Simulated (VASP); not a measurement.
# Mg2Ge (P1) in VASP: a series of runs

Mg2Ge is run at these levels: PBE; tasks: single point.

Everything below comes from runs of VASP 6.6.1. Logs are shortened: lines on timing, memory, paths and dates and some standing lists are left out, and cuts for length are marked.

## Step 1: The cell of the first run

The typed cell holds 36 atoms: a = 9.020 Å, b = 9.020 Å, c = 13.530 Å, α = 60.00°, β = 60.00°, γ = 60.00°.

## Step 2: Single point, PBE (atoms moved at random)

INCAR

```
GGA = PE
ISMEAR = 0
SIGMA = 0.03
LWAVE = False
LCHARG = False
ISIF = 2
ISYM = 0
PREC = Accurate
LASPH = True
LREAL = Auto
ALGO = Normal
EDIFF = 1E-6
NELM = 120
GGA_COMPAT = False
ENCUT = 360
EFERMI = MIDGAP
ROPT = -0.00025 -0.00025
NSIM = 4
```

KPOINTS

```
k-points
0
Gamma
  1 1 1
```

POSCAR

```
Mg2Ge
1.0
    0.0000000000      6.3780000000      6.3780000000
    6.3780000000      0.0000000000      6.3780000000
    9.5670000000      9.5670000000      0.0000000000
Ge Mg
12 24
Direct
    0.0023600000      0.0039140000     -0.0019070000
   -0.0023280000      0.0056930000      0.3328020000
    0.0036060000     -0.0056530000      0.6662210000
    0.0025460000      0.5026510000     -0.0022330000
   -0.0024870000      0.5022140000      0.3364910000
   -0.0038090000      0.4964860000      0.6692080000
    0.5001080000     -0.0029060000      0.0007740000
    0.4989670000      0.0060100000      0.3339030000
    0.5025090000      0.0021040000      0.6655310000
    0.4977260000      0.5021140000      0.0008080000
    0.4907260000      0.4998820000      0.3370640000
    0.5001770000      0.5000130000      0.6670410000
    0.3683160000      0.3746470000      0.2520610000
    0.3748570000      0.3734640000      0.5863480000
    0.3719760000      0.3782130000      0.9153640000
    0.3784730000      0.8740070000      0.2474520000
    0.3807150000      0.8727430000      0.5811260000
    0.3656240000      0.8786580000      0.9157220000
    0.8752300000      0.3754980000      0.2498900000
    0.8765820000      0.3728890000      0.5833130000
    0.8724020000      0.3774020000      0.9214330000
    0.8729370000      0.8738800000      0.2511940000
    0.8749200000      0.8760350000      0.5851860000
    0.8839950000      0.8710150000      0.9167290000
    0.1209350000      0.1288650000      0.0847560000
    0.1212210000      0.1323530000      0.4170510000
    0.1302520000      0.1240530000      0.7462940000
    0.1256580000      0.6129450000      0.0840840000
    0.1239060000      0.6267320000      0.4156350000
    0.1216970000      0.6271650000      0.7533240000
    0.6227760000      0.1259390000      0.0813490000
    0.6318350000      0.1209970000      0.4117010000
    0.6266480000      0.1219210000      0.7517380000
    0.6208980000      0.6241160000      0.0867690000
    0.6246630000      0.6267110000      0.4168770000
    0.6279620000      0.6179880000      0.7521710000
```

Potentials or basis: VASP PAW PBE potentials, release 64 (Ge_d, Mg).

Launch:

```bash
> cat potpaw_PBE.64/Ge_d/POTCAR potpaw_PBE.64/Mg/POTCAR > POTCAR
> mpirun -np 8 vasp_std > vasp.out
```

OUTCAR:

```text
GGA = PE
   ISMEAR = 0
   ISIF = 2
   ISYM = 0
   PREC = Accurate
   LASPH = True
   LREAL = Auto
   EDIFF = 1E-6
   NELM = 120
   ENCUT = 360
   EFERMI = MIDGAP

 Found      1 irreducible k-points:

 Following reciprocal coordinates:
            Coordinates               Weight
  0.000000  0.000000  0.000000      1.000000
   k-points           NKPTS =      1   k-points in BZ     NKDIM =      1   number of bands    NBANDS=    136
   number of dos      NEDOS =    301   number of ions     NIONS =     36
   total plane-waves  NPLWV = 263424
   dimension x,y,z NGX =    56 NGY =   56 NGZ =   84
   dimension x,y,z NGXF=   112 NGYF=  112 NGZF=  168
   ions per type =              12  24
   NGX,Y,Z   is equivalent  to a cutoff of  10.32, 10.32, 10.32 a.u.
   NGXF,Y,Z  is equivalent  to a cutoff of  20.64, 20.64, 20.64 a.u.
 SYSTEM =  unknown system
   PREC   = accura    normal or accurate (medium, high low for compatibility)
   ISTART =      0    job   : 0-new  1-cont  2-samecut
   ICHARG =      2    charge: 1-file 2-atom 10-const
   ISPIN  =      1    spin polarized calculation?
   LNONCOLLINEAR =      F non collinear calculations
   LSORBIT =      F    spin-orbit coupling
   LASPH  =      T    aspherical Exc in radial PAW
   ENCUT  =  360.0 eV  26.46 Ry    5.14 a.u.  13.95 13.95 20.93*2*pi/ulx,y,z
   NELM   =    120;   NELMIN=  2; NELMDL= -5     # of ELM steps
   EDIFF  = 0.1E-05   stopping-criterion for ELM
   LREAL  =      T    real-space projection
   EDIFFG = 0.1E-04   stopping-criterion for IOM
   NSW    =      0    number of steps for IOM
   IBRION =     -1    ionic relax: 0-MD 1-quasi-New 2-CG
   NFREE  =      0    steps in history (QN), initial steepest desc. (CG)
   ISIF   =      2    stress and relaxation
   ISYM   =      0    0-nonsym 1-usesym 2-fastsym
   POTIM  = 0.5000    time-step for ionic-motion
   TEBEG  =    0.0;   TEEND  =   0.0 temperature during run

   SCALEE = 1.0000    scale energy and forces
   PSTRESS=    0.0 pullay stress
   NELECT =     216.0000    total number of electrons
   NUPDOWN=      -1.0000    fix difference up-down
   EMIN   =  10.00;   EMAX   =-10.00  energy-range for DOS
   EFERMI =   0.00;   METHOD = MIDGAP
   ISMEAR =     0;   SIGMA  =   0.03  broadening in eV -4-tet -1-fermi 0-gaus
   EFERMI_NEDOS =   21; number of points for ismear=-14 and -15
   IALGO  =     38    algorithm
   IMIX   =      4    mixing-type and parameters
     AMIX     =   0.40;   BMIX     =  1.00
     AMIX_MAG =   1.60;   BMIX_MAG =  1.00
  volume/ion in A,a.u.               =      21.62       145.90
  Fermi-wavevector in a.u.,A,eV,Ry     =   1.067828  2.017902 15.514122  1.140256
  Thomas-Fermi vector in A             =   2.203456
   LORBIT       =      0    0 simple, 1 ext, 2 COOP (PROOUT), +10 PAW based schemes
   GGA     = PE    functional components
   LHFCALC =     F    Hartree Fock is set to
   AEXX    =    0.0000 exact exchange contribution
   IVDW    =     0    specifies the selected vdW correction
   LEPSILON=     F    determine dielectric tensor
   LRPA    =     F    only Hartree local field effects (RPA)

   CSHIFT  =0.1000    complex shift for real part using Kramers Kronig

   OMEGAMAX=  -1.0    maximum frequency
 non-spin polarized calculation
 Gauss-broadening in eV      SIGMA  =   0.03
  energy-cutoff  :      360.00
  volume of cell :      778.35
 maximum number of plane-waves:     12027
 NGX is ok and might be reduce to    54
   NGX = 27   NGY = 27   NGZ = 41

 number of electron     216.0000011 magnetization

 Free energy of the ion-electron system (eV)
  ---------------------------------------------------
  ext. energy  EPLUGINS =         0.00000000
  ---------------------------------------------------
  free energy    TOTEN  =       -86.17197792 eV

  energy without entropy =      -86.13394948  energy(sigma->0) =      -86.15296370

 E-fermi :   3.6981     XC(G=0):  -9.0609

 val. band max:        3.6841006688   @ k =   0.0000   0.0000   0.0000
 cond. band min:       3.7059452218   @ k =   0.0000   0.0000   0.0000
 fundamental gap:      0.0218445530
 Fermi energy:         3.6980630089

 k-point     1 :       0.0000    0.0000    0.0000
  band No.  band energies     occupation
      1     -19.9711      2.00000
      2     -19.9484      2.00000
      3     -19.9397      2.00000
      4     -19.9214      2.00000
      5     -19.9047      2.00000
      6     -19.9022      2.00000
[... 112 lines left out ...]
    119       4.8033      0.00000
    120       5.0300      0.00000
 [bands above 120 left out]

------------------------ aborting loop because EDIFF is reached ----------------------------------------

  FORCE on cell =-STRESS in cart. coord.  units (eV):
  Direction    XX          YY          ZZ          XY          YZ          ZX
  --------------------------------------------------------------------------------------
  -------------------------------------------------------------------------------------
  Total        7.0858096      6.6735694      2.7334812     -8.7098400      9.6701917      9.2658516
  in kB       14.5856323     13.7370653      5.6266756    -17.9285828     19.9053981     19.0730929
  external PRESSURE =      11.3164577 kB  Pullay stress =       0.0000000 kB

 VOLUME and BASIS-vectors are now :
 -----------------------------------------------------------------------------
  energy-cutoff  :      360.00
  volume of cell :      778.35
      direct lattice vectors                 reciprocal lattice vectors
     0.000000000  6.378000000  6.378000000    -0.078394481  0.078394481  0.078394481
     6.378000000  0.000000000  6.378000000     0.078394481 -0.078394481  0.078394481
     9.567000000  9.567000000  0.000000000     0.052262987  0.052262987 -0.052262987

 POSITION                                       TOTAL-FORCE (eV/Angst)
 -----------------------------------------------------------------------------------
      9.57372      9.56381      0.04002         0.053553     -0.172042     -0.262128
      3.22023      9.54707      6.39946        -0.086766      0.085995     -0.013380
     12.71568      6.39674      6.36494         0.042936     -0.020745      0.018183
     12.75154      9.56188      3.22215         0.109166      0.107299     -0.094223
      6.42233      9.58135      9.56526        -0.134948     -0.129903     -0.023141
      9.56890     12.75602      9.52029         0.019829      0.129261      0.163319
[... 28 lines left out ...]
      7.98543      7.97236      7.98126         0.052573     -0.019874     -0.142598
     11.13755     11.20116      7.94667         0.169794     -0.061357      0.043614
 -----------------------------------------------------------------------------------
    total drift:                               -0.002030      0.000670     -0.000264

  FREE ENERGIE OF THE ION-ELECTRON SYSTEM (eV)
  ---------------------------------------------------
  free  energy   TOTEN  =       -86.1719779220 eV

  energy  without entropy=      -86.1339494804  energy(sigma->0) =      -86.15296370
```

Run time: 29 s. Hardware: 8 MPI ranks of AMD EPYC 7R13 (Zen 3), shared host; peak memory 0.22 GiB.

Results:

* Free energy: -86.1720 eV
* Pressure: 1.1 GPa
* Largest force: 0.488 eV/Å

Forces in eV/Å, atoms in the order of the input:
```
Ge   0.054 -0.172 -0.262
Ge  -0.087  0.086 -0.013
Ge   0.043 -0.021  0.018
Ge   0.109  0.107 -0.094
Ge  -0.135 -0.130 -0.023
Ge   0.020  0.129  0.163
Ge  -0.020  0.033  0.096
Ge  -0.304  0.002 -0.072
Ge  -0.030  0.067  0.100
Ge  -0.081 -0.074 -0.221
Ge  -0.092  0.065  0.073
Ge  -0.015 -0.057 -0.058
Mg  -0.044  0.019  0.234
Mg  -0.079 -0.123  0.033
Mg  -0.151  0.123  0.043
Mg   0.130 -0.058 -0.026
Mg   0.073 -0.037 -0.026
Mg  -0.124  0.210  0.151
Mg   0.073 -0.120 -0.073
Mg   0.047 -0.034 -0.049
Mg  -0.290 -0.182 -0.039
Mg  -0.084 -0.134  0.188
Mg  -0.175 -0.113 -0.024
Mg   0.160 -0.261 -0.010
Mg  -0.100  0.169 -0.018
Mg  -0.145  0.141 -0.165
Mg   0.173  0.026 -0.088
Mg   0.381  0.137  0.272
Mg   0.200  0.124 -0.021
Mg  -0.253 -0.033  0.017
Mg   0.054  0.123  0.043
Mg   0.379  0.048 -0.014
Mg   0.034  0.040 -0.044
Mg   0.058 -0.021  0.011
Mg   0.053 -0.020 -0.143
Mg   0.170 -0.061  0.044
```

Stress tensor (GPa, compression positive):
```
 1.46 -1.79  1.91
-1.79  1.37  1.99
 1.91  1.99  0.56
```

Caveat: the k points lie up to 0.85 Å⁻¹ apart; the cell differs from its parent crystal (atoms moved at random); the cutoff is under 1.25 times the usual one of these potentials, so pressure, stress and relaxed cells hold a basis-set (Pulay) error.

## Step 3: Single point, PBE (atoms moved at random)

INCAR

```
GGA = PE
ISMEAR = 0
SIGMA = 0.03
LWAVE = False
LCHARG = False
ISIF = 2
ISYM = 0
PREC = Accurate
LASPH = True
LREAL = False
ALGO = Normal
EDIFF = 1E-6
NELM = 120
GGA_COMPAT = False
ENCUT = 500
EFERMI = MIDGAP
NSIM = 4
```

KPOINTS is that of step 2.

POSCAR is that of step 2.

Potentials or basis: VASP PAW PBE potentials, release 64 (Ge_d, Mg).

Launch:

```bash
> cat potpaw_PBE.64/Ge_d/POTCAR potpaw_PBE.64/Mg/POTCAR > POTCAR
> mpirun -np 8 vasp_std > vasp.out
```

OUTCAR:

```text
GGA = PE
   ISMEAR = 0
   ISIF = 2
   ISYM = 0
   PREC = Accurate
   LASPH = True
   LREAL = False
   EDIFF = 1E-6
   NELM = 120
   ENCUT = 500
   EFERMI = MIDGAP

 ion  position               nearest neighbor table
   1  0.002  0.004  0.998-  18 2.68  24 2.75  25 2.75  21 2.75  27 2.78  31 2.80  22 2.80  28 2.88

   2  0.998  0.006  0.333-  32 2.70  19 2.72  25 2.74  26 2.77  23 2.79  29 2.79  22 2.79  16 2.80

   3  0.004  0.994  0.666-  30 2.70  23 2.71  26 2.75  24 2.77  27 2.77  33 2.78  17 2.78  20 2.79
[... 53 lines left out ...]
  30  0.122  0.627  0.753-   4 2.70   3 2.70  12 2.79   6 2.82  24 3.12  15 3.15  23 3.18  21 3.18
                            14 3.22  17 3.22
  31  0.623  0.126  0.081-   7 2.74  10 2.77   8 2.79   1 2.80  16 3.17  15 3.19  21 3.20  24 3.20
                            13 3.22  22 3.22
  32  0.632  0.121  0.412-   8 2.69   2 2.70  11 2.79   9 2.80  22 3.11  19 3.18  17 3.19  13 3.21
                            23 3.21  14 3.28
  33  0.627  0.122  0.752-   9 2.75   7 2.75   3 2.78  12 2.78  23 3.16  14 3.19  20 3.19  15 3.20
                            18 3.22  24 3.22
  34  0.621  0.624  0.087-   7 2.75  10 2.76  11 2.77   4 2.81  16 3.13  21 3.16  19 3.18  13 3.20
                            24 3.25  18 3.26
[... 210 lines left out ...]
      1     -19.9873      2.00000
      2     -19.9646      2.00000
      3     -19.9558      2.00000
      4     -19.9376      2.00000
      5     -19.9208      2.00000
      6     -19.9184      2.00000
[... 112 lines left out ...]
    119       4.8032      0.00000
    120       5.0299      0.00000
 [bands above 120 left out]

------------------------ aborting loop because EDIFF is reached ----------------------------------------

  FORCE on cell =-STRESS in cart. coord.  units (eV):
  Direction    XX          YY          ZZ          XY          YZ          ZX
  --------------------------------------------------------------------------------------
  -------------------------------------------------------------------------------------
  Total        7.1054529      6.6927370      2.7337329     -8.7075192      9.6709918      9.2600279
  in kB       14.6260665     13.7765206      5.6271936    -17.9238056     19.9070450     19.0611053
  external PRESSURE =      11.3432602 kB  Pullay stress =       0.0000000 kB

 VOLUME and BASIS-vectors are now :
 -----------------------------------------------------------------------------
  energy-cutoff  :      500.00
  volume of cell :      778.35
      direct lattice vectors                 reciprocal lattice vectors
     0.000000000  6.378000000  6.378000000    -0.078394481  0.078394481  0.078394481
     6.378000000  0.000000000  6.378000000     0.078394481 -0.078394481  0.078394481
     9.567000000  9.567000000  0.000000000     0.052262987  0.052262987 -0.052262987

 POSITION                                       TOTAL-FORCE (eV/Angst)
 -----------------------------------------------------------------------------------
      9.57372      9.56381      0.04002         0.052842     -0.171827     -0.262130
      3.22023      9.54707      6.39946        -0.087180      0.085273     -0.013374
     12.71568      6.39674      6.36494         0.043489     -0.020404      0.017822
     12.75154      9.56188      3.22215         0.109029      0.107358     -0.093451
      6.42233      9.58135      9.56526        -0.134196     -0.129957     -0.023340
      9.56890     12.75602      9.52029         0.019272      0.128844      0.163905
[... 28 lines left out ...]
      7.98543      7.97236      7.98126         0.052366     -0.020113     -0.142471
     11.13755     11.20116      7.94667         0.169699     -0.061246      0.043548
 -----------------------------------------------------------------------------------
    total drift:                                0.000597     -0.000559     -0.002552

  FREE ENERGIE OF THE ION-ELECTRON SYSTEM (eV)
  ---------------------------------------------------
  free  energy   TOTEN  =       -86.1484543722 eV

  energy  without entropy=      -86.1102912217  energy(sigma->0) =      -86.12937280
```

OSZICAR:

```text
N       E                     dE             d eps       ncg     rms          rms(c)
DAV:   1     0.246825028023E+04    0.24683E+04   -0.86736E+04   368   0.269E+03
DAV:   2     0.411610005063E+03   -0.20566E+04   -0.19743E+04   272   0.853E+02
DAV:   3    -0.401300811402E+02   -0.45174E+03   -0.42492E+03   296   0.218E+02
DAV:   4    -0.925737230514E+02   -0.52444E+02   -0.50871E+02   328   0.752E+01
DAV:   5    -0.946010392022E+02   -0.20273E+01   -0.20147E+01   296   0.157E+01    0.132E+01
DAV:   6    -0.875499184291E+02    0.70511E+01   -0.11230E+01   312   0.669E+00    0.701E+00
DAV:   7    -0.862324265733E+02    0.13175E+01   -0.81814E+00   312   0.548E+00    0.235E+00
DAV:   8    -0.862473010584E+02   -0.14874E-01   -0.23823E+00   304   0.334E+00    0.197E+00
DAV:   9    -0.861540742027E+02    0.93227E-01   -0.21101E-01   312   0.113E+00    0.480E-01
DAV:  10    -0.861467289262E+02    0.73453E-02   -0.58802E-02   344   0.132E+00    0.201E-01
DAV:  11    -0.861485776061E+02   -0.18487E-02   -0.94232E-03   304   0.304E-01    0.134E-01
DAV:  12    -0.861483572311E+02    0.22038E-03   -0.10223E-03   304   0.101E-01    0.787E-02
DAV:  13    -0.861483581048E+02   -0.87372E-06   -0.28083E-04   312   0.578E-02    0.437E-02
DAV:  14    -0.861484448152E+02   -0.86710E-04   -0.15490E-04   272   0.449E-02    0.180E-02
DAV:  15    -0.861484528181E+02   -0.80029E-05   -0.40866E-05   304   0.331E-02    0.688E-03
DAV:  16    -0.861484550831E+02   -0.22651E-05   -0.13960E-05   256   0.172E-02    0.309E-03
DAV:  17    -0.861484543722E+02    0.71089E-06   -0.25369E-06   208   0.783E-03
   1 F= -.86148454E+02 E0= -.86129373E+02  d E =-.381632E-01
```

It took 38 s on 8 MPI ranks of AMD EPYC 7R13 (Zen 3), shared host; peak memory 0.29 GiB.

Results:

| Item | Value |
| --- | --- |
| Free energy | -86.1485 eV |
| Pressure | 1.1 GPa |
| Largest force | 0.488 eV/Å |

Forces on the atoms (eV/Å):
```
Ge   0.053 -0.172 -0.262
Ge  -0.087  0.085 -0.013
Ge   0.043 -0.020  0.018
Ge   0.109  0.107 -0.093
Ge  -0.134 -0.130 -0.023
Ge   0.019  0.129  0.164
Ge  -0.020  0.033  0.095
Ge  -0.305  0.002 -0.074
Ge  -0.030  0.068  0.101
Ge  -0.079 -0.074 -0.221
Ge  -0.093  0.064  0.072
Ge  -0.016 -0.057 -0.058
Mg  -0.044  0.019  0.233
Mg  -0.079 -0.122  0.033
Mg  -0.150  0.122  0.043
Mg   0.130 -0.057 -0.026
Mg   0.072 -0.036 -0.026
Mg  -0.124  0.210  0.152
Mg   0.073 -0.120 -0.072
Mg   0.047 -0.034 -0.049
Mg  -0.289 -0.181 -0.039
Mg  -0.084 -0.134  0.188
Mg  -0.174 -0.113 -0.024
Mg   0.160 -0.261 -0.010
Mg  -0.100  0.168 -0.018
Mg  -0.145  0.141 -0.165
Mg   0.172  0.026 -0.087
Mg   0.381  0.137  0.273
Mg   0.200  0.124 -0.021
Mg  -0.253 -0.033  0.017
Mg   0.054  0.123  0.043
Mg   0.379  0.048 -0.014
Mg   0.034  0.040 -0.044
Mg   0.058 -0.021  0.011
Mg   0.052 -0.020 -0.142
Mg   0.170 -0.061  0.044
```

Levels at points of the mesh, in eV from the Fermi level:
| k point | band 106 | band 107 | band 108 | band 109 | band 110 | band 111 |
| --- | --- | --- | --- | --- | --- | --- |
| (0.00, 0.00, 0.00) | -0.04 | -0.03 | -0.01 | 0.01 | 0.40 | 0.43 |

Caveat: the k points lie up to 0.85 Å⁻¹ apart; the cell differs from its parent crystal (atoms moved at random).
